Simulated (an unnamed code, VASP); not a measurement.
# One calculation of SiGe, two programs

```xyz
4
Lattice="3.9006 0.0000 0.0000 -1.9503 3.3780 0.0000 0.0000 0.0000 6.4434" Properties=species:S:1:pos:R:3 pbc="T T T"
Si    1.9503    1.1260    5.6350
Si    0.0000    2.2520    2.4133
Ge    1.9503    1.1260    3.2246
Ge    0.0000    2.2520    0.0029
```

Alike in both runs: functional PBEsol; k mesh 12 × 12 × 6; occupations gaussian, width 0.02 eV; no spin polarisation.

The unnamed code relaxed the structure, and its values are those at the end. VASP's run is a single point on that final structure, the one shown.

|  | VASP | unnamed code |
| --- | --- | --- |
| version | VASP 6.6.1 | unnamed code |
| potentials or method | VASP PAW PBE potentials, release 64 (Si, Ge_d), cutoff 520 eV | scalar-relativistic, plane waves, PAW |
| valence electrons in the cell | 36 | 36 |

VASP gave:

| Property | Result |
| --- | --- |
| gap on the k mesh at the Fermi level (eV) | 0.35 |
| least direct gap on the mesh (eV) | 0.41 |
| pressure (GPa) | 0.0 |

Problem. Which values does the unnamed code return?

Solution. gap on the k mesh at the Fermi level (eV): 0.35; least direct gap on the mesh (eV): 0.40; pressure (GPa): 0.0.

VASP's potentials were made for PBE, not for PBEsol.

Time and hardware:

- unnamed code: 55 s of wall time on 1 thread of an Arm Neoverse V1, started by `dft run input.yaml --threads 1 --pin off --max-ram 2560MiB --backend cpu --events-out ev --progress --plain --runs-dir out`.

Each run was timed once on a shared host, so it is rough. The unnamed code's time covers its whole relaxation, of 4 steps. The unnamed code was a development build. These times show the scale of the cost.
